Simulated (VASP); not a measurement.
## Li: relaxation of cell and atoms with r2SCAN

The system is Li.

```xyz
1
Lattice="2.7575 0.0000 0.0000 0.0000 2.7575 0.0000 0.0000 0.0000 2.7575" Properties=species:S:1:pos:R:3 pbc="T T T"
Li    0.0000    0.0000    0.0000
```

This isn't the form of Li at room conditions, which is bcc.

```yaml
Program: VASP 6.6.1
Task: relaxation of cell and atoms
Functional: r2SCAN
Potentials_or_basis: VASP PAW PBE potentials, release 64 (Li_sv)
Cutoff: 830 eV
k_mesh: 6 × 6 × 6
Occupations: gaussian, width 0.1 eV
Spin: no spin polarisation
Dipole_correction: no
Further_INCAR_settings: ALGO = Normal; EDIFF = 1e-07; IBRION = 2; EDIFFG = -0.02; NSW = 60; ISIF = 3
```

```yaml
Pressure_after_relaxing: 0.0 GPa
Band_gap_on_the_k_mesh: zero (an odd number of electrons rules out a gap without spin polarisation)
```

Final structure:
```
Li
1.0
     2.75755    0.00000    0.00000
     0.00000    2.75755    0.00000
     0.00000    0.00000    2.75755
Li
1
Direct
  0.00000 0.00000 0.00000
```

Levels at points of the mesh, in eV from the Fermi level:
| k point | band 1 | band 2 | band 3 | band 4 | band 5 |
| --- | --- | --- | --- | --- | --- |
| (0.00, 0.00, 0.00) | -48.56 | -3.85 | 12.83 | 12.83 | 12.83 |
| (0.50, 0.00, 0.00) | -48.55 | -0.87 | 2.03 | 16.14 | 16.14 |
| (0.50, 0.50, 0.00) | -48.53 | 3.31 | 3.31 | 5.75 | 8.82 |
| (0.50, 0.50, 0.50) | -48.51 | 7.15 | 7.15 | 7.15 | 10.39 |

Wall time 46 s on 1 thread of Intel Xeon 8481C (shared host), peak memory 0.15 GiB.

Caveat: the k points lie up to 0.38 Å⁻¹ apart in the final cell, too coarse for converged energies and pressures of a metal; the PAW data sets were made with another functional, which shifts forces and pressure a little.
